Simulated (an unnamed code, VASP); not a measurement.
**Rh: VASP beside the unnamed code**

Contents of INCAR:

```
PREC = Accurate ; ENCUT = 500
EDIFF = 1E-6 ; ISMEAR = 0
SIGMA = 0.15 ; LREAL = F
LASPH = T ; NELM = 120
ALGO = Normal ; ISIF = 2
LWAVE = F ; LCHARG = F
GGA = PS ; NBANDS = 70
GGA_COMPAT = F ; KPAR = 4
```

KPOINTS

```
Automatic mesh
0
Gamma
  16 16 3
```

File POSCAR:

```
Rh
1.0
   -2.6755648902      0.0000000000      0.0000000000
   -1.3377824451     -2.3171071644      0.0000000000
   -2.2296374085     -1.2872817580     17.4550219417
Rh
8
Direct
   -0.3125000000      0.6875000000      0.5625000000
   -0.0347222222      0.9652777778      0.0625000000
   -0.0486111111     -0.0486111111      0.6875000000
    0.2291666667      0.2291666667      0.1875000000
   -0.4513888889     -0.4513888889      0.8125000000
   -0.1736111111     -0.1736111111      0.3125000000
    0.1458333333      0.1458333333      0.9375000000
    0.4236111111      0.4236111111      0.4375000000
```

Input for the unnamed code:

```yaml
crystal:
  lattice:
    - [-2.6755648902, 0.0, 0.0]
    - [-1.3377824451, -2.3171071644, 0.0]
    - [-2.2296374085, -1.287281758, 17.4550219417]
  atoms:
    - { symbol: Rh, position: [-0.3125, 0.6875, 0.5625] }
    - { symbol: Rh, position: [-0.0347222222, 0.9652777778, 0.0625] }
    - { symbol: Rh, position: [-0.0486111111, -0.0486111111, 0.6875] }
    - { symbol: Rh, position: [0.2291666667, 0.2291666667, 0.1875] }
    - { symbol: Rh, position: [-0.4513888889, -0.4513888889, 0.8125] }
    - { symbol: Rh, position: [-0.1736111111, -0.1736111111, 0.3125] }
    - { symbol: Rh, position: [0.1458333333, 0.1458333333, 0.9375] }
    - { symbol: Rh, position: [0.4236111111, 0.4236111111, 0.4375] }
basis:
  ecutwfc: 420
kpoints:
  mp_grid: { grid: [16, 16, 3] }
hamiltonian:
  xc: pbesol
  pseudopotentials: { kind: paw, paw: { folder: soft_1 } }
scf:
  occupations: { method: gaussian, width: 0.15 }
output:
  forces: true
  stress: true
  eigenvalues: true
  write_density: true
  write_potential: true
  elf: true
  volumetric_format: npy
```

Alike in both runs: task single point; functional PBEsol; k mesh 16 × 16 × 3; occupations gaussian, width 0.15 eV; no spin polarisation.

|  | VASP | unnamed code |
| --- | --- | --- |
| version | VASP 6.6.1 | unnamed code |
| potentials or method | VASP PAW PBE potentials, release 64 (Rh_pv) | scalar-relativistic, plane waves, PAW |
| plane-wave cutoff (eV) | 500 | 420 |
| valence electrons in the cell | 120 | 136 |

The unnamed code gave:

- gap on the k mesh at the Fermi level (eV): none
- pressure (GPa): 4.0
- traceless stress, the component that is largest in VASP (GPa): 5.89
- rms of the force components (eV/Å): 0.934

**Question.** What did VASP give for the same quantities?

**Answer.** gap on the k mesh at the Fermi level (eV): none; pressure (GPa): 3.9; traceless stress, the component that is largest in VASP (GPa): 6.00; rms of the force components (eV/Å): 0.952.

VASP's potentials were made for PBE, not for PBEsol, and the unnamed code warns of the same on its side. Atom by atom the forces differ by 0.018 eV/Å (rms over components). A gap of «none» marks a metal or a gap that the smearing closes. With one functional, cell and mesh, what is left measures potentials, basis and numerics. VASP's potentials hold 120 valence electrons a cell and the unnamed code's 136, so a difference there can come from the potentials and not from the codes.

Cost of the runs:

|  | VASP | unnamed code |
| --- | --- | --- |
| wall time | not given | 67 s |
| run on | 4 cores (one MPI rank each) | 4 threads |
| processor | AMD EPYC 7R13 (Zen 3) | Arm Neoverse V1 |
| launch command | `mpirun -np 4 vasp_std > vasp.out` | `dft run input.yaml --threads 4 --pin off --max-ram 8192MiB --backend cpu --events-out ev --progress --plain --runs-dir out` |

Each time is that of a single run on a host shared with other jobs, which can slow it. A run may also have computed things that aren't shown. The unnamed code was a development build.
